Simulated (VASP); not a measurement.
Write the native input for VASP 6.6.1 that does the following.

* Task: single point
* Functional: PBE
* Potentials or basis: VASP PAW PBE potentials, release 64 (Si, Ni)
* Cutoff: 520 eV
* k mesh: 2 × 2 × 2
* Occupations: gaussian, width 0.02 eV
* Spin: no spin polarisation
* Dipole correction: no
* Further INCAR settings: LREAL = Auto; ALGO = Normal; EDIFF = 1e-07; NBANDS = 146

The structure of Si54Ni (a cell with a defect) lies in POSCAR:

```
Si54Ni
1.0
    8.2051406440      0.0000000000      8.2051406440
    8.2051406440      8.2051406440      0.0000000000
    0.0000000000      8.2051406440      8.2051406440
Si Ni
54 1
Direct
    0.2483637500      0.2480332255      0.2555569235
    0.2507069762      0.5835340560      0.2501454989
    0.2507097793      0.9156190401      0.2501646333
    0.5838742086      0.2503520767      0.2501613426
    0.5835798809      0.5832491127      0.2499301461
    0.5838654336      0.9156231838      0.2501820614
    0.9159647989      0.2503580486      0.2502011957
    0.9159698567      0.5834956045      0.2502022316
    0.9176974322      0.9173503327      0.2476119043
    0.2514851469      0.2511393880      0.5835985278
    0.2503712720      0.5827592369      0.5841192379
    0.2514796625      0.9137650804      0.5836263152
    0.5831071895      0.2500143007      0.5841215535
    0.5831135879      0.5827722165      0.5841285613
    0.5844291046      0.9169934223      0.5816112370
    0.9140812846      0.2511164146      0.5836920667
    0.9173662374      0.5840841989      0.5816017308
    0.9173535624      0.9169642943      0.5815925902
    0.2502600612      0.2499526929      0.9212562378
    0.2502805362      0.5784504137      0.9212742752
    0.2517562574      0.9153977763      0.9174837857
    0.5787491289      0.2499857210      0.9212598940
    0.5842504362      0.5838938304      0.9158429241
    0.5842517768      0.9160257363      0.9158559647
    0.9157348821      0.2514299985      0.9175084044
    0.9163730795      0.5838930992      0.9158694928
    0.9157223899      0.9153543280      0.9175048091
    0.1657601081      0.1654106930      0.1707077381
    0.1657625456      0.4981116324      0.1707229724
    0.1675724475      0.8331069261      0.1662381620
    0.4984544053      0.1654177008      0.1707208396
    0.5006336489      0.5002810650      0.1659533406
    0.5006393160      0.8331342870      0.1659699765
    0.8334456771      0.1672297965      0.1662654011
    0.8334581084      0.5002923384      0.1659877702
    0.8334414725      0.8330799917      0.1662575401
    0.1646506816      0.1643282009      0.5066635882
    0.1671709309      0.5006329785      0.4995774208
    0.1671613028      0.8326259471      0.4995943614
    0.5009805655      0.1667995784      0.4995944832
    0.5002192135      0.4998687016      0.5000699169
    0.5009696577      0.8326388049      0.4996129473
    0.8329747528      0.1667837347      0.4996359207
    0.8329807856      0.5006114676      0.4996372004
    0.8343579711      0.8340094091      0.4976224878
    0.1708948769      0.1705728836      0.8327219235
    0.1661820996      0.4997474971      0.8342799712
    0.1709045050      0.8257437372      0.8327526360
    0.5000629700      0.1658424955      0.8342872227
    0.5000871012      0.4997922861      0.8342895384
    0.5007360846      0.8341114792      0.8310631464
    0.8260590274      0.1705582586      0.8328143047
    0.8344549834      0.5004041586      0.8310523604
    0.8344577865      0.8341127589      0.8310438292
    0.0566046361      0.0562876397     -0.1692000247
```

One way to write it, as run:

INCAR

```
ALGO = Normal
EDIFF = 1E-7
ENCUT = 520
GGA = PE
ISIF = 2
ISMEAR = 0
LASPH = True
LCHARG = False
LREAL = Auto
LUSENCCL = False
LWAVE = False
NBANDS = 146
NELM = 100
PREC = Accurate
SIGMA = 0.02
```

KPOINTS

```
k-points
0
Gamma
  2 2 2
```

Potentials or basis: VASP PAW PBE potentials, release 64 (Si, Ni).

Run with:

```console
$ cat potpaw_PBE.64/Si/POTCAR potpaw_PBE.64/Ni/POTCAR > POTCAR
$ mpirun -np 1 vasp_std > vasp.out
```

It gave:

```json
{
 "Pressure": "0.3 GPa",
 "Largest force": "0.021 eV/Å",
 "Band gap on the k mesh": "0.30 eV"
}
```

Wall time 7.8 min on 1 × NVIDIA H100 80GB with 1 thread of Intel(R) Xeon(R) Platinum 8481C CPU @ 2.70GHz (Sapphire Rapids), with other jobs on the host, peak memory 2.3 GiB.
